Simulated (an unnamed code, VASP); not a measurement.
**One calculation of Li, two programs**

INCAR

```
  PREC = Accurate
  ENCUT = 600
  EDIFF = 1E-6
  ISMEAR = 0
  SIGMA = 0.1
  LREAL = False
  LASPH = True
  NELM = 80
  ALGO = Fast
  ISIF = 3
  LWAVE = False
  LCHARG = False
  GGA = PE
  IVDW = 12
  IBRION = 2
  NSW = 100
  EDIFFG = -0.005
```

Contents of KPOINTS:

```
regular mesh
0
Gamma
  18 18 18
```

File POSCAR:

```
Li
1.0
    1.4780453349      0.8533498720      7.2482421548
   -1.4780453349      0.8533498720      7.2482421548
    0.0000000000     -1.7066997440      7.2482421548
Li
3
Direct
    0.7777506342      0.7777506342      0.7777506342
    0.2222493658      0.2222493658      0.2222493658
    0.0000000000      0.0000000000      0.0000000000
```

Input for the unnamed code:

```yaml
crystal:
  lattice:
    - [1.4780453349, 0.853349872, 7.2482421548]
    - [-1.4780453349, 0.853349872, 7.2482421548]
    - [0.0, -1.706699744, 7.2482421548]
  atoms:
    - { symbol: Li, position: [0.7777506342, 0.7777506342, 0.7777506342] }
    - { symbol: Li, position: [0.2222493658, 0.2222493658, 0.2222493658] }
    - { symbol: Li, position: [0.0, 0.0, 0.0] }
basis:
  ecutwfc: 420
kpoints:
  mp_grid: { grid: [18, 18, 18] }
hamiltonian:
  xc: pbe
  dispersion: d3bj
scf:
  occupations: { method: gaussian, width: 0.1 }
output:
  forces: true
  stress: true
  eigenvalues: true
relax:
  adjacent_minimum: "off"
  f_tol: 0.005
  max_steps: 80
  cell: { stress_tol: 0.05 }
```

Alike in both runs: task relaxation of cell and atoms; functional PBE; dispersion D3(BJ); k mesh 18 × 18 × 18; occupations gaussian, width 0.1 eV; no spin polarisation.

|  | VASP | unnamed code |
| --- | --- | --- |
| version | VASP 6.6.1 | unnamed code |
| potentials or method | VASP PAW PBE potentials, release 64 (Li_sv) | scalar-relativistic, plane waves, PAW |
| plane-wave cutoff (eV) | 600 | 420 |
| valence electrons in the cell | 9 | 9 |

```csv
,VASP,unnamed code,unnamed code less VASP
"gap on the k mesh at the Fermi level, each at its own relaxed structure (eV)",none,none,-
relaxed volume (Å³/atom),18.10,18.26,+0.156
relaxed length of the cell vector where the two differ most in proportion (Å),7.433,7.459,+0.0258
```

A gap of «none» marks a metal or a gap that the smearing closes.

Noted on VASP's run: the cutoff is under 1.25 times that of the potentials, so the pressure is a little rough.
